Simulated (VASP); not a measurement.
# AlNi in VASP: further runs

Runs on AlNi. Level: PBEsol. Tasks: single point.

Program: VASP 6.6.1. These are calculated values, not measurements. Logs are shortened: lines on timing, memory, paths and dates and some standing lists are left out, and cuts for length are marked.

## (1) The cell of the first run

The cell holds a slab with vacuum, 8 atoms: a = 2.862 Å, b = 2.862 Å, c = 25.018 Å, α = 90.00°, β = 90.00°, γ = 90.00°.

## (2) Single point, PBEsol

INCAR

```
SYSTEM = AlNi
PREC     = Accurate       ! precision mode
ENCUT    = 520            ! plane-wave cutoff, eV
EDIFF    = 1E-6           ! SCF threshold, eV
ISMEAR   = 0              ! smearing method
SIGMA    = 0.01           ! smearing width, eV
LREAL    = .False.        ! projectors in reciprocal space
LASPH    = .True.         ! aspherical terms in the spheres
NELM     = 60             ! most SCF steps
ALGO     = Normal         ! electronic algorithm
ISIF     = 2              ! what is computed and relaxed
LWAVE    = .False.        ! write WAVECAR
LCHARG   = .False.        ! write CHGCAR
LDIPOL   = .True.       
IDIPOL   = 3            
DIPOL    = 0.5 0.5 0.500
GGA      = PS             ! functional
NBANDS   = 36             ! bands
```

KPOINTS

```
regular mesh
0
Gamma
  12 12 1
  0 0 0
```

POSCAR

```
AlNi
1.0
    2.8621655562      0.0000000000      0.0000000000
    0.0000000000      2.8621655562      0.0000000000
    0.0000000000      0.0000000000     25.0175794467
Ni Al
4 4
Direct
    0.5000000000      0.5000000000      0.2997891949
    0.5000000000      0.5000000000      0.4141953692
    0.5000000000      0.5000000000      0.5286015436
    0.5000000000      0.5000000000      0.6430077179
    0.0000000000      0.0000000000      0.3569922821
    0.0000000000      0.0000000000      0.4713984564
    0.0000000000      0.0000000000      0.5858046308
    0.0000000000      0.0000000000      0.7002108051
```

Potentials or basis: VASP PAW PBE potentials, release 64 (Ni, Al).

On the command line:

```console
$ cat potpaw_PBE.64/Ni/POTCAR potpaw_PBE.64/Al/POTCAR > POTCAR
$ mpirun -np 1 vasp_std > vasp.out
```

OUTCAR:

```text
SYSTEM = AlNi
   PREC = Accurate
   ENCUT = 520
   EDIFF = 1E-6
   ISMEAR = 0
   LREAL = .False.
   LASPH = .True.
   NELM = 60
   ISIF = 2
   GGA = PS

 ion  position               nearest neighbor table
   1  0.500  0.500  0.300-   5 2.48   5 2.48   5 2.48   5 2.48   2 2.86
   2  0.500  0.500  0.414-   5 2.48   5 2.48   5 2.48   5 2.48   6 2.48   6 2.48   6 2.48   6 2.48
                             1 2.86   3 2.86
   3  0.500  0.500  0.529-   6 2.48   6 2.48   6 2.48   6 2.48   7 2.48   7 2.48   7 2.48   7 2.48
                             4 2.86   2 2.86
   4  0.500  0.500  0.643-   7 2.48   7 2.48   7 2.48   7 2.48   8 2.48   8 2.48   8 2.48   8 2.48
                             3 2.86
   5  0.000  0.000  0.357-   2 2.48   2 2.48   2 2.48   2 2.48   1 2.48   1 2.48   1 2.48   1 2.48
                             6 2.86
   6  0.000  0.000  0.471-   3 2.48   3 2.48   3 2.48   3 2.48   2 2.48   2 2.48   2 2.48   2 2.48
                             5 2.86   7 2.86
   7  0.000  0.000  0.586-   4 2.48   4 2.48   4 2.48   4 2.48   3 2.48   3 2.48   3 2.48   3 2.48
                             8 2.86   6 2.86
   8  0.000  0.000  0.700-   4 2.48   4 2.48   4 2.48   4 2.48   7 2.86

  LATTYP: Found a simple tetragonal cell.
 ALAT       =     2.8621655562
 C/A-ratio  =     8.7407869865

  Lattice vectors:

 A1 = (   2.8621655562,   0.0000000000,   0.0000000000)
 A2 = (   0.0000000000,   2.8621655562,   0.0000000000)
 A3 = (   0.0000000000,   0.0000000000,  25.0175794467)

Analysis of symmetry for initial positions (statically):
=====================================================================
 Subroutine PRICEL returns:
 Original cell was already a primitive cell.

 Routine SETGRP: Setting up the symmetry group for a
 simple tetragonal supercell.

 Subroutine GETGRP returns: Found  8 space group operations
 (whereof  8 operations were pure point group operations)
 out of a pool of 16 trial point group operations.

The static configuration has the point symmetry C_4v.

Analysis of symmetry for dynamics (positions and initial velocities):
=====================================================================
 Subroutine PRICEL returns:
 Original cell was already a primitive cell.

 Routine SETGRP: Setting up the symmetry group for a
 simple tetragonal supercell.

 Subroutine GETGRP returns: Found  8 space group operations
 (whereof  8 operations were pure point group operations)
 out of a pool of 16 trial point group operations.

The dynamic configuration has the point symmetry C_4v.

 Subroutine INISYM returns: Found  8 space group operations
 (whereof  8 operations are pure point group operations),
 and found     1 'primitive' translations

----------------------------------------------------------------------------------------

                                     Primitive cell

  volume of cell :     204.9438

  direct lattice vectors                    reciprocal lattice vectors
     2.862165556  0.000000000  0.000000000     0.349385799  0.000000000  0.000000000
     0.000000000  2.862165556  0.000000000     0.000000000  0.349385799  0.000000000
     0.000000000  0.000000000 25.017579447     0.000000000  0.000000000  0.039971893

  length of vectors
     2.862165556  2.862165556 25.017579447     0.349385799  0.349385799  0.039971893

  position of ions in fractional coordinates (direct lattice)
     0.500000000  0.500000000  0.299789195
     0.500000000  0.500000000  0.414195369
     0.500000000  0.500000000  0.528601544
     0.500000000  0.500000000  0.643007718
     0.000000000  0.000000000  0.356992282
     0.000000000  0.000000000  0.471398456
     0.000000000  0.000000000  0.585804631
     0.000000000  0.000000000  0.700210805

  ion indices of the primitive-cell ions
   primitive index   ion index
                 1           1
                 2           2
                 3           3
                 4           4
                 5           5
                 6           6
                 7           7
                 8           8

----------------------------------------------------------------------------------------

 KPOINTS: regular mesh

Automatic generation of k-mesh.
 Grid dimensions read from file:
 generate k-points for:   12   12    1

 Generating k-lattice:

  Cartesian coordinates                     Fractional coordinates (reciprocal lattice)
     0.029115483  0.000000000  0.000000000     0.083333333  0.000000000  0.000000000
     0.000000000  0.029115483  0.000000000     0.000000000  0.083333333  0.000000000
     0.000000000  0.000000000  0.039971893     0.000000000  0.000000000  1.000000000

  Length of vectors
     0.029115483  0.029115483  0.039971893

  Shift w.r.t. Gamma in fractional coordinates (k-lattice)
     0.000000000  0.000000000  0.000000000

 Subroutine IBZKPT returns following result:
 ===========================================

 Found     28 irreducible k-points:

 Following reciprocal coordinates:
            Coordinates               Weight
  0.000000  0.000000  0.000000      1.000000
  0.083333  0.000000  0.000000      4.000000
  0.166667  0.000000  0.000000      4.000000
  0.250000  0.000000  0.000000      4.000000
  0.333333  0.000000  0.000000      4.000000
  0.416667  0.000000  0.000000      4.000000
[... 16 lines left out ...]
  0.333333  0.333333  0.000000      4.000000
  0.416667  0.333333  0.000000      8.000000
 [... further k-points ...]
   k-points           NKPTS =     28   k-points in BZ     NKDIM =     28   number of bands    NBANDS=     36
   number of dos      NEDOS =    301   number of ions     NIONS =      8
   total plane-waves  NPLWV = 110592
   dimension x,y,z NGX =    24 NGY =   24 NGZ =  192
   dimension x,y,z NGXF=    48 NGYF=   48 NGZF=  384
   ions per type =               4   4
   NGX,Y,Z   is equivalent  to a cutoff of  13.94, 13.94, 12.76 a.u.
   NGXF,Y,Z  is equivalent  to a cutoff of  27.88, 27.88, 25.52 a.u.
 SYSTEM =  AlNi
   PREC   = accura    normal or accurate (medium, high low for compatibility)
   ISTART =      0    job   : 0-new  1-cont  2-samecut
   ICHARG =      2    charge: 1-file 2-atom 10-const
   ISPIN  =      1    spin polarized calculation?
   LNONCOLLINEAR =      F non collinear calculations
   LSORBIT =      F    spin-orbit coupling
   LASPH  =      T    aspherical Exc in radial PAW
   ENCUT  =  520.0 eV  38.22 Ry    6.18 a.u.   5.32  5.32 46.52*2*pi/ulx,y,z
   NELM   =     60;   NELMIN=  2; NELMDL= -5     # of ELM steps
   EDIFF  = 0.1E-05   stopping-criterion for ELM
   LREAL  =      F    real-space projection
   EDIFFG = 0.1E-04   stopping-criterion for IOM
   NSW    =      0    number of steps for IOM
   IBRION =     -1    ionic relax: 0-MD 1-quasi-New 2-CG
   NFREE  =      0    steps in history (QN), initial steepest desc. (CG)
   ISIF   =      2    stress and relaxation
   ISYM   =      2    0-nonsym 1-usesym 2-fastsym
   POTIM  = 0.5000    time-step for ionic-motion
   TEBEG  =    0.0;   TEEND  =   0.0 temperature during run
   PSTRESS=    0.0 pullay stress
   NELECT =      52.0000    total number of electrons
   NUPDOWN=      -1.0000    fix difference up-down
   EMIN   =  10.00;   EMAX   =-10.00  energy-range for DOS
   EFERMI =   0.00;   METHOD = LEGACY
   ISMEAR =     0;   SIGMA  =   0.01  broadening in eV -4-tet -1-fermi 0-gaus
   EFERMI_NEDOS =   21; number of points for ismear=-14 and -15
   IALGO  =     38    algorithm
   IMIX   =      4    mixing-type and parameters
     AMIX     =   0.40;   BMIX     =  1.00
     AMIX_MAG =   1.60;   BMIX_MAG =  1.00
  volume/ion in A,a.u.               =      25.62       172.88
  Fermi-wavevector in a.u.,A,eV,Ry     =   1.036409  1.958528 14.614600  1.074143
  Thomas-Fermi vector in A             =   2.170798
   LORBIT       =      0    0 simple, 1 ext, 2 COOP (PROOUT), +10 PAW based schemes
   GGA     = PS    functional components
   LHFCALC =     F    Hartree Fock is set to
   AEXX    =    0.0000 exact exchange contribution
   IVDW    =     0    specifies the selected vdW correction
   LEPSILON=     F    determine dielectric tensor
   LRPA    =     F    only Hartree local field effects (RPA)
 non-spin polarized calculation
 Gauss-broadening in eV      SIGMA  =   0.01
  energy-cutoff  :      520.00
  volume of cell :      204.94
 maximum number of plane-waves:      5565
 NGX is ok and might be reduce to    24

 dipolmoment           0.000000      0.000000      0.004286 electrons x Angstroem

 number of electron      52.0000035 magnetization

 dipolmoment           0.000000      0.000000     -0.022208 electrons x Angstroem

 Free energy of the ion-electron system (eV)
  ---------------------------------------------------
  ext. energy  EPLUGINS =         0.00000000
  ---------------------------------------------------
  free energy    TOTEN  =       -43.58638123 eV

  energy without entropy =      -43.58617228  energy(sigma->0) =      -43.58627676

 E-fermi :   2.3392     XC(G=0):  -6.5360

 val. band max:        2.3283002302   @ k =   0.3333   0.0833   0.0000
 cond. band min:       2.3466108793   @ k =   0.5000   0.0833   0.0000
 fundamental gap:      0.0183106491
 Fermi energy:         2.3391833610

 k-point     1 :       0.0000    0.0000    0.0000
  band No.  band energies     occupation
      1      -8.7257      2.00000
      2      -7.9305      2.00000
      3      -6.7108      2.00000
      4      -5.1853      2.00000
      5      -3.4532      2.00000
      6      -1.9240      2.00000
[... 28 lines left out ...]
     35       9.0749      0.00000
     36       9.0749      0.00000

 k-point     2 :       0.0833    0.0000    0.0000
  band No.  band energies     occupation
      1      -8.5967      2.00000
      2      -7.8038      2.00000
      3      -6.5892      2.00000
      4      -5.0822      2.00000
      5      -3.3409      2.00000
      6      -1.8459      2.00000
[... 28 lines left out ...]
     35       8.3828      0.00000
     36       8.7454      0.00000

 k-point     3 :       0.1667    0.0000    0.0000
  band No.  band energies     occupation
      1      -8.2125      2.00000
      2      -7.4271      2.00000
      3      -6.2286      2.00000
      4      -4.7809      2.00000
      5      -3.0122      2.00000
      6      -1.6282      2.00000
[... 28 lines left out ...]
     35       8.0761      0.00000
     36       8.7981      0.00000
[... 742 lines left out ...]
 k-point    23 :       0.3333    0.3333    0.0000
  band No.  band energies     occupation
      1      -4.9253      2.00000
      2      -4.2663      2.00000
      3      -3.3421      2.00000
      4      -2.5840      2.00000
      5      -1.5064      2.00000
      6      -1.4261      2.00000
[... 28 lines left out ...]
     35       7.0244      0.00000
     36       7.1925      0.00000

 k-point    24 :       0.4167    0.3333    0.0000
  band No.  band energies     occupation
      1      -4.0662      2.00000
      2      -3.4946      2.00000
      3      -2.7302      2.00000
      4      -2.2086      2.00000
      5      -1.9820      2.00000
      6      -1.6789      2.00000
[... 28 lines left out ...]
     35       7.0881      0.00000
     36       7.1689      0.00000

 [... further k-points ...]

------------------------ aborting loop because EDIFF is reached ----------------------------------------

 vacuum level on the upper side and lower side of the slab       (xc-potential included)        -0.496        -0.018

  FORCE on cell =-STRESS in cart. coord.  units (eV):
  Direction    XX          YY          ZZ          XY          YZ          ZX
  --------------------------------------------------------------------------------------
  -------------------------------------------------------------------------------------
  Total       -3.3559828     -3.3559828     -0.8823318      0.0000000      0.0000000      0.0000000
  in kB      -26.2358727    -26.2358727     -6.8977546      0.0000000      0.0000000      0.0000000
  external PRESSURE =     -19.7898334 kB  Pullay stress =       0.0000000 kB

 VOLUME and BASIS-vectors are now :
 -----------------------------------------------------------------------------
  energy-cutoff  :      520.00
  volume of cell :      204.94
      direct lattice vectors                 reciprocal lattice vectors
     2.862165556  0.000000000  0.000000000     0.349385799  0.000000000  0.000000000
     0.000000000  2.862165556  0.000000000     0.000000000  0.349385799  0.000000000
     0.000000000  0.000000000 25.017579447     0.000000000  0.000000000  0.039971893

 POSITION                                       TOTAL-FORCE (eV/Angst)
 -----------------------------------------------------------------------------------
      1.43108      1.43108      7.50000         0.000000     -0.000000      0.708507
      1.43108      1.43108     10.36217         0.000000      0.000000      0.407498
      1.43108      1.43108     13.22433         0.000000     -0.000000     -0.153652
      1.43108      1.43108     16.08650        -0.000000     -0.000000      0.309866
      0.00000      0.00000      8.93108         0.000000     -0.000000     -1.006784
      0.00000      0.00000     11.79325         0.000000     -0.000000     -0.073248
      0.00000      0.00000     14.65541         0.000000     -0.000000      0.041442
      0.00000      0.00000     17.51758         0.000000     -0.000000     -0.233629
 -----------------------------------------------------------------------------------
    total drift:                                0.000000     -0.000000      0.004768

  FREE ENERGIE OF THE ION-ELECTRON SYSTEM (eV)
  ---------------------------------------------------
  free  energy   TOTEN  =       -43.5863812336 eV

  energy  without entropy=      -43.5861722789  energy(sigma->0) =      -43.58627676

 vacuum level on the upper side and lower side of the slab         6.333         6.844
```

It took 23 min on 1 thread of Intel Xeon 8259CL, shared host; peak memory 0.39 GiB.

Results:

| Property | Result |
| --- | --- |
| Free energy | -43.5864 eV |
| Largest force | 1.007 eV/Å |
| Band gap on the k mesh | zero (bands 26 and 27 overlap by 1.29 eV) |

Forces in eV/Å, atoms in the order of the input:
```
Ni   0.000  0.000  0.709
Ni   0.000  0.000  0.407
Ni   0.000  0.000 -0.154
Ni   0.000  0.000  0.310
Al   0.000  0.000 -1.007
Al   0.000  0.000 -0.073
Al   0.000  0.000  0.041
Al   0.000  0.000 -0.234
```

Caveat: the PAW data sets were made with another functional, which shifts forces and pressure a little. Spin polarisation is off, so any magnetic state and its effect on volume and gap are missing.

## (3) Single point, PBEsol

This run uses another cell than the first one.

INCAR

```
SYSTEM = AlNi
PREC = Accurate
ENCUT = 520
EDIFF = 1E-7
ISMEAR = 0
SIGMA = 0.1
LREAL = .FALSE.
LASPH = .TRUE.
NELM = 60
ALGO = Normal
ISIF = 2
LWAVE = .FALSE.
LCHARG = .FALSE.
LDIPOL = .TRUE.
IDIPOL = 3
DIPOL = 0.5 0.5 0.500
GGA = PS
NBANDS = 36
```

KPOINTS

```
regular mesh
0
G
  12 12 1
  0 0 0
```

POSCAR

```
AlNi
1.0
    2.8621655562      0.0000000000      0.0000000000
    0.0000000000      2.8621655562      0.0000000000
    0.0000000000      0.0000000000     32.0175794467
Ni Al
4 4
Direct
    0.5000000000      0.5000000000      0.3435612620
    0.5000000000      0.5000000000      0.4329548266
    0.5000000000      0.5000000000      0.5223483911
    0.5000000000      0.5000000000      0.6117419557
    0.0000000000      0.0000000000      0.3882580443
    0.0000000000      0.0000000000      0.4776516089
    0.0000000000      0.0000000000      0.5670451734
    0.0000000000      0.0000000000      0.6564387380
```

Potentials or basis: VASP PAW PBE potentials, release 64 (Ni, Al).

On the command line:

```console
$ cat potpaw_PBE.64/Ni/POTCAR potpaw_PBE.64/Al/POTCAR > POTCAR
$ mpirun -np 1 vasp_std > vasp.out
```

Run time: 32 min. Hardware: 1 thread of Intel Xeon 8259CL, shared host; peak memory 0.44 GiB.

It converged, with:

* Free energy: -43.5999 eV
* Largest force: 1.013 eV/Å
* Band gap on the k mesh: zero (bands 26 and 27 overlap by 1.29 eV)

Forces in eV/Å, atoms in the order of the input:
```
Ni   0.000  0.000  0.725
Ni   0.000  0.000  0.403
Ni   0.000  0.000 -0.142
Ni   0.000  0.000  0.307
Al   0.000  0.000 -1.013
Al   0.000  0.000 -0.081
Al   0.000  0.000  0.013
Al   0.000  0.000 -0.212
```

Levels at points of the mesh, in eV from the Fermi level:
```
           k point  band 23  band 24  band 25  band 26  band 27  band 28  band 29  band 30
(0.00, 0.00, 0.00)    -0.88    -0.88    -0.68    -0.56     0.17     1.82     3.51     4.17
(0.50, 0.00, 0.00)    -0.93    -0.78    -0.76    -0.76    -0.71    -0.21    -0.09     1.85
(0.50, 0.50, 0.00)    -0.67    -0.18     0.57     0.57     1.50     1.67     2.11     2.15
```

Caveat: the PAW data sets were made with another functional, which shifts forces and pressure a little. Spin polarisation is off, so any magnetic state and its effect on volume and gap are missing.
